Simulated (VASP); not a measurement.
# I (P6_3/mmc) in VASP: a series of runs, part 2 of 2

VASP 6.6.1. Earlier steps stand in the parts before.

## 4. Single point, r2SCAN

This run uses another cell than the first one, of 25.64 Å³/atom.

Input file POSCAR:

```
I
1.0
    3.1765363743      0.0000000000      0.0000000000
   -1.5882681871      2.7509611961      0.0000000000
    0.0000000000      0.0000000000      5.8685144972
I
2
Direct
    0.3333333333      0.6666666667      0.2500000000
    0.6666666667      0.3333333333      0.7500000000
```

Input file INCAR.step1:

```
PREC = Accurate ; ENCUT = 520
ISMEAR = -1 ; SIGMA = 0.05
LREAL = F ; LASPH = T
NELM = 100 ; NBANDS = 14
GGA = PE ; ALGO = Normal
EDIFF = 1E-4 ; LWAVE = T
LCHARG = F
```

Input file INCAR.step2:

```
PREC = Accurate ; ENCUT = 520
EDIFF = 1E-6 ; ISMEAR = -1
SIGMA = 0.05 ; LREAL = F
LASPH = T ; NELM = 100
ALGO = Normal ; ISIF = 2
LWAVE = F ; LCHARG = F
METAGGA = R2SCAN ; LMIXTAU = T
NBANDS = 14 ; ISTART = 1
```

Input file KPOINTS:

```
regular mesh
0
Gamma
  7 7 4
```

Potentials or basis: VASP PAW PBE potentials, release 64 (I).

Run with:

```console
> cat potpaw_PBE.64/I/POTCAR > POTCAR
> cp INCAR.step1 INCAR
> mpirun -np 1 vasp_std > vasp.out
> cp INCAR.step2 INCAR
> mpirun -np 1 vasp_std > vasp.out
```

OUTCAR:

```text
PREC = Accurate
   ENCUT = 520
   EDIFF = 1E-6
   ISMEAR = -1
   LREAL = F
   LASPH = T
   NELM = 100
   ISIF = 2
   METAGGA = R2SCAN
   ISTART = 1

 ion  position               nearest neighbor table
   1  0.333  0.667  0.250-   2 3.46   2 3.46   2 3.46   2 3.46   2 3.46   2 3.46
   2  0.667  0.333  0.750-   1 3.46   1 3.46   1 3.46   1 3.46   1 3.46   1 3.46

  LATTYP: Found a hexagonal cell.
 ALAT       =     3.1765363743
 C/A-ratio  =     1.8474570430

  Lattice vectors:

 A1 = (   3.1765363743,   0.0000000000,   0.0000000000)
 A2 = (  -1.5882681871,   2.7509611961,   0.0000000000)
 A3 = (   0.0000000000,   0.0000000000,   5.8685144972)

Analysis of symmetry for initial positions (statically):
=====================================================================
 Subroutine PRICEL returns:
 Original cell was already a primitive cell.

 Routine SETGRP: Setting up the symmetry group for a
 hexagonal supercell.

 Subroutine GETGRP returns: Found 24 space group operations
 (whereof 12 operations were pure point group operations)
 out of a pool of 24 trial point group operations.

The static configuration has the point symmetry D_3d.
[... 175 lines left out ...]
      5      10.6333      0.00000
      6      10.6333      0.00000
      7      11.4800      0.00000
      8      11.4800      0.00000
      9      16.5062      0.00000
     10      17.6443      0.00000
     11      19.3505      0.00000
     12      19.3505      0.00000
     13      19.7629      0.00000
     14      20.3891      0.00000
[... 377 lines left out ...]
      1      -3.6888      2.00000
      2      -3.6888      2.00000
      3       2.8436      2.00000
      4       2.8436      2.00000
      5       4.4332      2.00000
      6       4.4332      2.00000
      7       8.0725      2.00000
      8       8.0725      2.00000
      9      15.3234      0.00000
     10      15.3234      0.00000
     11      16.8736      0.00000
     12      16.8736      0.00000
     13      21.5458      0.00000
     14      21.5458      0.00000

------------------------ aborting loop because EDIFF is reached ----------------------------------------

  FORCE on cell =-STRESS in cart. coord.  units (eV):
  Direction    XX          YY          ZZ          XY          YZ          ZX
  --------------------------------------------------------------------------------------
  -------------------------------------------------------------------------------------
  Total        6.3515887      6.3515887      6.3716204      0.0000000      0.0000000      0.0000000
  in kB      198.4387454    198.4387454    199.0645829      0.0000000      0.0000000      0.0000000
  external PRESSURE =     198.6473579 kB  Pullay stress =       0.0000000 kB

 VOLUME and BASIS-vectors are now :
 -----------------------------------------------------------------------------
  energy-cutoff  :      520.00
  volume of cell :       51.28
      direct lattice vectors                 reciprocal lattice vectors
     3.176536374  0.000000000  0.000000000     0.314808295  0.181754654  0.000000000
    -1.588268187  2.750961196  0.000000000     0.000000000  0.363509308  0.000000000
     0.000000000  0.000000000  5.868514497     0.000000000  0.000000000  0.170400874

 POSITION                                       TOTAL-FORCE (eV/Angst)
 -----------------------------------------------------------------------------------
     -0.00000      1.83397      1.46713         0.000000     -0.000000      0.000000
      1.58827      0.91699      4.40139        -0.000000      0.000000      0.000000
 -----------------------------------------------------------------------------------
    total drift:                               -0.000000      0.000000      0.000000

  FREE ENERGIE OF THE ION-ELECTRON SYSTEM (eV)
  ---------------------------------------------------
  free  energy   TOTEN  =       -47.1811870906 eV

  energy  without entropy=      -47.1660036892  energy(sigma->0) =      -47.17359539
```

OSZICAR.step1:

```text
N       E                     dE             d eps       ncg     rms          rms(c)
DAV:   1     0.659289408091E+02    0.65929E+02   -0.55651E+03   672   0.835E+02
DAV:   2     0.217415960081E+01   -0.63755E+02   -0.59820E+02  1008   0.139E+02
DAV:   3    -0.124324596748E+01   -0.34174E+01   -0.33380E+01   876   0.347E+01
DAV:   4    -0.128478058553E+01   -0.41535E-01   -0.41529E-01   828   0.470E+00
DAV:   5    -0.128554766184E+01   -0.76708E-03   -0.76707E-03   870   0.637E-01    0.111E+01
DAV:   6    -0.127151926240E+01    0.14028E-01   -0.11622E-02   816   0.602E-01    0.678E+00
DAV:   7    -0.126815846708E+01    0.33608E-02   -0.23304E-02   762   0.853E-01    0.119E-01
DAV:   8    -0.126782157356E+01    0.33689E-03   -0.23961E-03   744   0.275E-01    0.555E-02
DAV:   9    -0.126782632249E+01   -0.47489E-05   -0.33377E-05   564   0.424E-02
   1 F= -.12678263E+01 E0= -.12590306E+01  d E =-.175915E-01
```

Run time: 46 s. Hardware: 1 thread of Intel Xeon Platinum 8259CL at 2.50GHz (Skylake/Cascade Lake), shared host; peak memory 0.17 GiB.

What came out:

```
Free energy            : -47.1812 eV
Pressure               : 19.9 GPa
Band gap on the k mesh : zero (bands 7 and 8 overlap by 4.10 eV)
```

Levels at points of the mesh, in eV from the Fermi level:
| k point | band 5 | band 6 | band 7 | band 8 | band 9 | band 10 |
| --- | --- | --- | --- | --- | --- | --- |
| (0.00, 0.00, 0.00) | 1.86 | 1.86 | 2.71 | 2.71 | 7.73 | 8.87 |
| (0.00, 0.00, 0.50) | 2.27 | 2.27 | 2.27 | 2.27 | 9.49 | 9.49 |

Caveat: the cell stands under pressure; the PAW data sets were made with another functional, which shifts forces and pressure a little; spin-orbit coupling is left out, which moves the levels of the heavy elements.

## 5. Summary

| cell | gap on the mesh (eV) | pressure (GPa) |
| --- | --- | --- |
| a = 3.012, b = 3.012, c = 5.123 Å, angles 90.0, 90.0, 120.0°, 2 atoms | none | 59.8 |
| a = 3.078, b = 3.078, c = 5.394 Å, angles 90.0, 90.0, 120.0°, 2 atoms | none | 39.8 |
| a = 3.177, b = 3.177, c = 5.869 Å, angles 90.0, 90.0, 120.0°, 2 atoms | none | 19.9 |

Alike in all rows: task single point; level r2SCAN; potentials or basis VASP PAW PBE potentials, release 64 (I); no spin polarisation; k mesh 7 × 7 × 4; cutoff (eV) 520; smearing fermi-dirac 0.05 eV.

Caveats: the cell stands under pressure; the PAW data sets were made with another functional, which shifts forces and pressure a little; spin-orbit coupling is left out, which moves the levels of the heavy elements.

Total energies depend on the potentials used, so only differences within one code and one set of settings carry meaning.
